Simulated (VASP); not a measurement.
Write the native input for VASP 6.6.1 that does the following.

| Item | Value |
| --- | --- |
| Task | single point |
| Functional | PBE |
| Potentials or basis | VASP PAW PBE potentials, release 64 (C) |
| Cutoff | 600 eV |
| k mesh | 12 × 12 × 12 |
| Occupations | gaussian, width 0.05 eV |
| Spin | non-collinear spin, zero start, spin-orbit coupling |
| Starting moments | [[0.0, 0.0, 0.0], [0.0, 0.0, 0.0]] μB |
| Dipole correction | no |
| Further INCAR settings | ALGO = Normal; EDIFF = 1e-06; NBANDS = 20 |

The structure of C lies in POSCAR:

```
C
1.0
    0.0000000000      1.7857917767      1.7857917767
    1.7857917767      0.0000000000      1.7857917767
    1.7857917767      1.7857917767      0.0000000000
C
2
Direct
    0.7500000000      0.7500000000      0.7500000000
    0.5000000000      0.5000000000      0.5000000000
```

The input as run:

INCAR

```
SYSTEM = C
PREC = Accurate
ENCUT = 600
EDIFF = 1E-6
ISMEAR = 0
SIGMA = 0.05
LREAL = .FALSE.
LASPH = .TRUE.
NELM = 200
ALGO = Normal
ISIF = 2
LWAVE = .FALSE.
LCHARG = .TRUE.
MAGMOM = 0 0 0 0 0 0
LORBIT = 11
LSORBIT = .TRUE.
GGA_COMPAT = .FALSE.
LORBMOM = .TRUE.
GGA = PE
LVHAR = .TRUE.
NBANDS = 20
```

KPOINTS

```
regular mesh
0
G
  12 12 12
  0 0 0
```

Potentials or basis: VASP PAW PBE potentials, release 64 (C).

The run is started by

```bash
$ cat potpaw_PBE.64/C/POTCAR > POTCAR
$ mpirun -np 1 vasp_ncl > vasp.out
```

It gave:

```
Pressure                                              : 0.0 GPa
Net moment                                            : 0.00 μB per cell
Valence electrons inside the program's atomic spheres : C 2.57
```

Wall time 34 s on 1 thread of Intel Xeon 8481C, on a shared host, peak memory 0.17 GiB.
